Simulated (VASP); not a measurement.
# Hf27SiH4O54 in VASP: single point with PBE+D3(BJ)

Aim: the single point of Hf27SiH4O54 with PBE+D3(BJ).

Everything below comes from runs of VASP 6.6.1. Logs are shortened: lines on timing, memory, paths and dates and some standing lists are left out, and cuts for length are marked.

## Step 1: The cell of the first run

The cell holds a slab with vacuum, 86 atoms: a = 10.776 Å, b = 10.776 Å, c = 22.832 Å, α = 90.00°, β = 90.00°, γ = 60.00°.

## Step 2: Single point, PBE+D3(BJ)

Contents of INCAR:

```
SYSTEM = Hf27SiH4O54
ALGO = Normal
EDIFF = 1E-6
ENCUT = 520
GGA = PE
GGA_COMPAT = .False.
ISIF = 2
ISMEAR = 0
IVDW = 12
LASPH = .True.
LCHARG = .False.
LREAL = Auto
LWAVE = .False.
NBANDS = 350
NELM = 120
NELMDL = -8
PREC = Accurate
SIGMA = 0.03
```

Contents of KPOINTS:

```
k-points
0
Gamma
  1 1 1
  0 0 0
```

Contents of POSCAR:

```
Hf27SiH4O54
1.0
   10.7763073453      0.0000000000      0.0000000000
    5.3881536726      9.3325559200      0.0000000000
    0.0000000000      0.0000000000     22.8323484187
Hf O H Si
27 54 4 1
Direct
    0.1111111100      0.1111111100      0.1416076300
    0.4444444400      0.1111111100      0.1416076300
    0.7777777800      0.1111111100      0.1416076300
    0.1111111100      0.4444444400      0.1416076300
    0.4444444400      0.4444444400      0.1416076300
    0.7777777800      0.4444444400      0.1416076300
    0.1111111100      0.7777777800      0.1416076300
    0.4444444400      0.7777777800      0.1416076300
    0.7777777800      0.7777777800      0.1416076300
    0.8886796130      0.2229265496      0.2669525512
    0.2216892257      0.2229549118      0.2669514173
    0.5553491426      0.2226751469      0.2669636762
    0.8907800522      0.5516061001      0.2680342620
    0.2268672286      0.5569521549      0.2693874256
    0.5495149192      0.5570083171      0.2694159514
    0.8901332956      0.8883650911      0.2681710779
    0.2231400809      0.8870219643      0.2673450980
    0.5547449536      0.8884518771      0.2681631954
   -0.0033497048      0.0007910644      0.3946374297
    0.3359121673      0.0007801642      0.3946030062
    0.6635484535      0.0062400840      0.3920388067
    0.0000688477      0.3332140543      0.3938265680
    0.3309774632      0.3287898184      0.3940705722
    0.6734783791      0.3288481549      0.3940682655
   -0.0035034923      0.6684779645      0.3965250277
    0.3242255548      0.6848186977      0.4049033319
    0.6684739865      0.6686740938      0.3966058909
    0.1099197487      0.1133026714      0.4279455781
    0.4454030825      0.1082473794      0.4286470009
    0.7797098619      0.1081879892      0.4286079637
    0.1097996532      0.4469647557      0.4275815320
    0.4792652780      0.3752181516      0.4508549730
    0.7764002947      0.4470645896      0.4275152019
    0.0926360521      0.7873429627      0.4280055147
    0.4533425170      0.7872502402      0.4280061381
    0.7814481149      0.7702292894      0.4305714986
    0.8888888900      0.2222222200      0.1737214900
    0.2222222200      0.2222222200      0.1737214900
    0.5555555600      0.2222222200      0.1737214900
    0.8888888900      0.5555555600      0.1737214900
    0.2222222200      0.5555555600      0.1737214900
    0.5555555600      0.5555555600      0.1737214900
    0.8888888900      0.8888888900      0.1737214900
    0.2222222200      0.8888888900      0.1737214900
    0.5555555600      0.8888888900      0.1737214900
    0.0021684921     -0.0010394107      0.3016235971
    0.3321166378     -0.0010008225      0.3015924776
    0.6636978506      0.0058875301      0.2977518789
    0.0018867998      0.3295482167      0.3012894567
    0.3288359105      0.3354165363      0.2995902498
    0.6691347786      0.3353577729      0.2995674780
    0.0153419166      0.6608016560      0.3045497437
    0.3309439590      0.6713647276      0.2921135579
    0.6573578171      0.6607324355      0.3045620584
    0.1107561811      0.1117665181      0.2349144802
    0.4423309927      0.1107879739      0.2356210980
    0.7802157279      0.1107715191      0.2356333079
    0.1075236830      0.4449596153      0.2354186139
    0.4464241292      0.4405327134      0.2353399204
    0.7808513335      0.4449285210      0.2354224877
    0.1054014921      0.7810957946      0.2345512109
    0.4468471453      0.7810505107      0.2345682091
    0.7804515429      0.7724719250      0.2392646915
    0.8864457522      0.2234736044      0.3628939676
    0.2233767326      0.2234705176      0.3628961342
    0.5531846921      0.2269330040      0.3605285460
    0.8884886786      0.5564828124      0.3607642257
    0.2546042079      0.5458550975      0.3694643094
    0.5325524300      0.5456918026      0.3693684849
    0.8792625788      0.8907473206      0.3606535832
    0.2238135079      0.8856345697      0.3652186253
    0.5630387434      0.8908882877      0.3606379776
    0.0000000000      0.0000000000      0.1094937700
    0.3333333300      0.0000000000      0.1094937700
    0.6666666700      0.0000000000      0.1094937700
    0.0000000000      0.3333333300      0.1094937700
    0.3333333300      0.3333333300      0.1094937700
    0.6666666700      0.3333333300      0.1094937700
    0.0000000000      0.6666666700      0.1094937700
    0.3333333300      0.6666666700      0.1094937700
    0.6666666700      0.6666666700      0.1094937700
    0.3431998168      0.6466964284      0.4847007001
    0.5490610136      0.4645736376      0.5451180402
    0.3201109046      0.4626081231      0.5450449121
    0.5472601611      0.2412440485      0.5476675544
    0.4712763665      0.3912330152      0.5240003320
```

Potentials or basis: VASP PAW PBE potentials, release 64 (Hf_pv, O, H, Si).

Launch:

```bash
cat potpaw_PBE.64/Hf_pv/POTCAR potpaw_PBE.64/O/POTCAR potpaw_PBE.64/H/POTCAR potpaw_PBE.64/Si/POTCAR > POTCAR
mpirun -np 1 vasp_gam > vasp.out
```

OUTCAR:

```text
SYSTEM = Hf27SiH4O54
   EDIFF = 1E-6
   ENCUT = 520
   GGA = PE
   ISIF = 2
   ISMEAR = 0
   IVDW = 12
   LASPH = .True.
   LREAL = Auto
   NELM = 120
   NELMDL = -8
   PREC = Accurate
 IVDW          = 12

 ion  position               nearest neighbor table
   1  0.111  0.111  0.142-  55 2.13  38 2.20  73 2.20  76 2.20  44 2.20  74 2.20  37 2.20  11 3.54
                            10 3.54  17 3.55   4 3.59   7 3.59   2 3.59   3 3.59   6 3.59   8 3.59
   2  0.444  0.111  0.142-  56 2.15  74 2.20  77 2.20  45 2.20  38 2.20  39 2.20  75 2.20  12 3.54
                            11 3.54  18 3.56   5 3.59   8 3.59   1 3.59   4 3.59   9 3.59   3 3.59
   3  0.778  0.111  0.142-  57 2.15  37 2.20  75 2.20  78 2.20  43 2.20  39 2.20  73 2.20  12 3.54
                            10 3.54  16 3.56   6 3.59   9 3.59   1 3.59   7 3.59   5 3.59   2 3.59
   4  0.111  0.444  0.142-  58 2.14  76 2.20  38 2.20  77 2.20  40 2.20  41 2.20  79 2.20  11 3.53
                            13 3.54   1 3.59   5 3.59   6 3.59   2 3.59   9 3.59   7 3.59  14 3.61
   5  0.444  0.444  0.142-  59 2.14  77 2.20  39 2.20  41 2.20  80 2.20  78 2.20  42 2.20  12 3.53
                            14 3.55  15 3.56   2 3.59   4 3.59   3 3.59   7 3.59   8 3.59   6 3.59
   6  0.778  0.444  0.142-  60 2.14  78 2.20  37 2.20  42 2.20  76 2.20  40 2.20  81 2.20  10 3.53
                            13 3.54   3 3.59   4 3.59   1 3.59   9 3.59   5 3.59   8 3.59  15 3.61
   7  0.111  0.778  0.142-  61 2.12  44 2.20  79 2.20  41 2.20  73 2.20  80 2.20  43 2.20  17 3.54
                            16 3.55  14 3.57   1 3.59   8 3.59   9 3.59   3 3.59   5 3.59   4 3.59
   8  0.444  0.778  0.142-  62 2.12  80 2.20  42 2.20  74 2.20  44 2.20  45 2.20  81 2.20  17 3.54
                            18 3.55  15 3.57   2 3.59   7 3.59   1 3.59   5 3.59   9 3.59   6 3.59
   9  0.778  0.778  0.142-  43 2.20  81 2.20  40 2.20  75 2.20  45 2.20  79 2.20  63 2.23  16 3.56
[... 82 lines left out ...]
  73  0.000  0.000  0.109-   1 2.20   7 2.20   3 2.20
  74  0.333  0.000  0.109-   2 2.20   8 2.20   1 2.20
  75  0.667  0.000  0.109-   3 2.20   9 2.20   2 2.20
  76  0.000  0.333  0.109-   4 2.20   1 2.20   6 2.20
  77  0.333  0.333  0.109-   5 2.20   2 2.20   4 2.20
  78  0.667  0.333  0.109-   6 2.20   3 2.20   5 2.20
  79  0.000  0.667  0.109-   7 2.20   9 2.20   4 2.20
  80  0.333  0.667  0.109-   8 2.20   7 2.20   5 2.20
  81  0.667  0.667  0.109-   9 2.20   6 2.20   8 2.20
  82  0.343  0.647  0.485-  26 1.86
  83  0.549  0.465  0.545-  86 1.49
  84  0.320  0.463  0.545-  86 1.49
  85  0.547  0.241  0.548-  86 1.50
  86  0.471  0.391  0.524-  83 1.49  84 1.49  85 1.50  32 1.68

  LATTYP: Found a hexagonal cell.
 ALAT       =    10.7763073453
 C/A-ratio  =     2.1187543828

  Lattice vectors:

 A1 = (  -5.3881536726,  -9.3325559200,   0.0000000000)
 A2 = (  10.7763073453,   0.0000000000,   0.0000000000)
 A3 = (   0.0000000000,   0.0000000000,  22.8323484187)

Analysis of symmetry for initial positions (statically):
=====================================================================
 Subroutine PRICEL returns:
 Original cell was already a primitive cell.

 Routine SETGRP: Setting up the symmetry group for a
[... 281 lines left out ...]
   IALGO  =     38    algorithm
   IMIX   =      4    mixing-type and parameters
     AMIX     =   0.40;   BMIX     =  1.00
     AMIX_MAG =   1.60;   BMIX_MAG =  1.00
  volume/ion in A,a.u.               =      26.70       180.19
  Fermi-wavevector in a.u.,A,eV,Ry     =   1.047772  1.980001 14.936820  1.097825
  Thomas-Fermi vector in A             =   2.182666
   LORBIT       =      0    0 simple, 1 ext, 2 COOP (PROOUT), +10 PAW based schemes
   GGA     = PE    functional components
   LHFCALC =     F    Hartree Fock is set to
   AEXX    =    0.0000 exact exchange contribution
   IVDW    =    12    specifies the selected vdW correction
   LEPSILON=     F    determine dielectric tensor
   LRPA    =     F    only Hartree local field effects (RPA)
 non-spin polarized calculation
 Gauss-broadening in eV      SIGMA  =   0.03
  energy-cutoff  :      520.00
  volume of cell :     2296.26
 maximum number of plane-waves:     30790
   NGX = 41   NGY = 41   NGZ = 85

 number of electron     601.9999984 magnetization

 Free energy of the ion-electron system (eV)
  ---------------------------------------------------
  ext. energy  EPLUGINS =         0.00000000
  ---------------------------------------------------
  free energy    TOTEN  =      -824.45834318 eV

  energy without entropy =     -824.45834318  energy(sigma->0) =     -824.45834318

 E-fermi :  -1.3805     XC(G=0):  -5.3919

 val. band max:       -1.6029492499   @ k =   0.0000   0.0000   0.0000
 cond. band min:       1.7267203938   @ k =   0.0000   0.0000   0.0000
 fundamental gap:      3.3296696437
 Fermi energy:        -1.3804513802

 k-point     1 :       0.0000    0.0000    0.0000
  band No.  band energies     occupation
      1     -32.5628      2.00000
      2     -32.5265      2.00000
      3     -32.5108      2.00000
      4     -32.5043      2.00000
      5     -32.4958      2.00000
      6     -32.4920      2.00000
[... 305 lines left out ...]
    312       2.1034      0.00000
    313       2.1039      0.00000
 [bands above 313 left out]

------------------------ aborting loop because EDIFF is reached ----------------------------------------

 Edisp (eV)  -14.73122

 E8    (eV) :    -6.5586

  FORCE on cell =-STRESS in cart. coord.  units (eV):
  Direction    XX          YY          ZZ          XY          YZ          ZX
  --------------------------------------------------------------------------------------
  -------------------------------------------------------------------------------------
  Total     -79.96639   -74.89910   -12.06396    -0.03044     0.04051     0.03689
  in kB     -55.79521   -52.25960    -8.41742    -0.02124     0.02826     0.02574
  external pressure =      -38.82 kB  Pullay stress =        0.00 kB

 VOLUME and BASIS-vectors are now :
 -----------------------------------------------------------------------------
  energy-cutoff  :      520.00
  volume of cell :     2296.26
      direct lattice vectors                 reciprocal lattice vectors
    10.776307345  0.000000000  0.000000000     0.092796166 -0.053575891  0.000000000
     5.388153673  9.332555920  0.000000000     0.000000000  0.107151782  0.000000000
     0.000000000  0.000000000 22.832348419     0.000000000  0.000000000  0.043797510

 POSITION                                       TOTAL-FORCE (eV/Angst)
 -----------------------------------------------------------------------------------
      1.79605      1.03695      3.23323        -0.001382      0.000736      0.583060
      5.38815      1.03695      3.23323        -0.044251     -0.073917      0.606457
      8.98026      1.03695      3.23323         0.045908     -0.075807      0.610102
      3.59210      4.14780      3.23323        -0.077366      0.123885      0.717694
      7.18420      4.14780      3.23323         0.002698      0.089359      0.646147
     10.77631      4.14780      3.23323         0.075454      0.122578      0.717368
[... 78 lines left out ...]
      7.19730      2.25142     12.50454        -0.001473      0.016115     -0.000612
      7.18664      3.65120     11.96416        -0.004658      0.015578      0.106556
 -----------------------------------------------------------------------------------
    total drift:                               -0.019720      0.014879     -0.007404

  FREE ENERGIE OF THE ION-ELECTRON SYSTEM (eV)
  ---------------------------------------------------
  free  energy   TOTEN  =      -839.1895661739 eV

  energy  without entropy=     -839.1895661739  energy(sigma->0) =     -839.18956617
```

Run time: 85 min. Hardware: 1 thread of AMD EPYC 7R13, shared host; peak memory 1.9 GiB.

What came out:

```
Free energy                : -839.1896 eV
Largest force              : 0.802 eV/Å
Band gap on the k mesh     : 3.33 eV
Dispersion energy per atom : -0.171 eV
```

Forces in eV/Å, atoms in the order of the input:
```
Hf  -0.001  0.001  0.583
Hf  -0.044 -0.074  0.606
Hf   0.046 -0.076  0.610
Hf  -0.077  0.124  0.718
Hf   0.003  0.089  0.646
Hf   0.075  0.123  0.717
Hf  -0.084 -0.034  0.645
Hf   0.082 -0.038  0.645
Hf   0.003 -0.132  0.791
Hf  -0.006  0.004 -0.004
Hf   0.000  0.010 -0.016
Hf   0.007 -0.010  0.002
Hf   0.005 -0.034 -0.027
Hf   0.025  0.011 -0.033
Hf  -0.030  0.001 -0.025
Hf   0.017  0.021  0.007
Hf  -0.007 -0.026 -0.019
Hf  -0.008  0.016  0.003
Hf  -0.018 -0.004 -0.150
Hf   0.009 -0.013 -0.142
Hf   0.005  0.008 -0.170
Hf  -0.009 -0.017 -0.172
Hf   0.009 -0.025 -0.132
Hf  -0.002 -0.024 -0.142
Hf  -0.043  0.052 -0.122
Hf   0.001  0.027 -0.130
Hf   0.045  0.045 -0.131
O    0.005  0.011 -0.094
O   -0.014  0.002 -0.121
O    0.007  0.005 -0.112
O   -0.002 -0.002 -0.099
O   -0.006 -0.021 -0.180
O    0.005  0.006 -0.095
O    0.001  0.009 -0.101
O   -0.001  0.010 -0.104
O   -0.002 -0.047 -0.100
O   -0.054  0.072 -0.054
O    0.055  0.066 -0.054
O   -0.003 -0.236 -0.119
O   -0.001  0.252 -0.252
O    0.094 -0.037  0.458
O   -0.092 -0.033  0.455
O   -0.587  0.013 -0.066
O    0.008 -0.105  0.137
O    0.579  0.016 -0.067
O   -0.009 -0.002  0.010
O    0.006 -0.005  0.011
O    0.000  0.019  0.006
O    0.002  0.006  0.005
O   -0.014  0.001  0.007
O    0.007  0.000  0.006
O    0.018 -0.007  0.014
O   -0.004 -0.002 -0.062
O   -0.026 -0.006  0.024
O    0.011  0.007 -0.007
O   -0.011  0.007 -0.006
O    0.003  0.004 -0.011
O   -0.021 -0.013 -0.009
O   -0.001 -0.005  0.004
O    0.021 -0.005 -0.010
O   -0.006  0.009 -0.009
O    0.009  0.010 -0.006
O   -0.005 -0.006  0.006
O    0.000  0.013  0.010
O    0.016  0.009  0.014
O   -0.006 -0.021 -0.010
O    0.002 -0.008  0.002
O    0.006 -0.021  0.015
O   -0.005 -0.015  0.013
O   -0.014  0.009 -0.011
O    0.011 -0.003  0.025
O    0.018  0.006 -0.011
O   -0.017  0.038 -0.430
O    0.021  0.038 -0.427
O   -0.003 -0.011 -0.474
O    0.002 -0.031 -0.440
O    0.013 -0.041 -0.447
O   -0.014 -0.039 -0.446
O   -0.050  0.027 -0.474
O    0.002 -0.017 -0.450
O    0.049  0.031 -0.476
H   -0.001  0.010 -0.030
H   -0.016 -0.012 -0.012
H    0.021 -0.010 -0.012
H   -0.001  0.016 -0.001
Si  -0.005  0.016  0.107
```

Caveat: the k points lie up to 0.67 Å⁻¹ apart; there is no dipole correction, which matters where the two faces differ; spin-orbit coupling is left out, which moves the levels of the heavy elements.
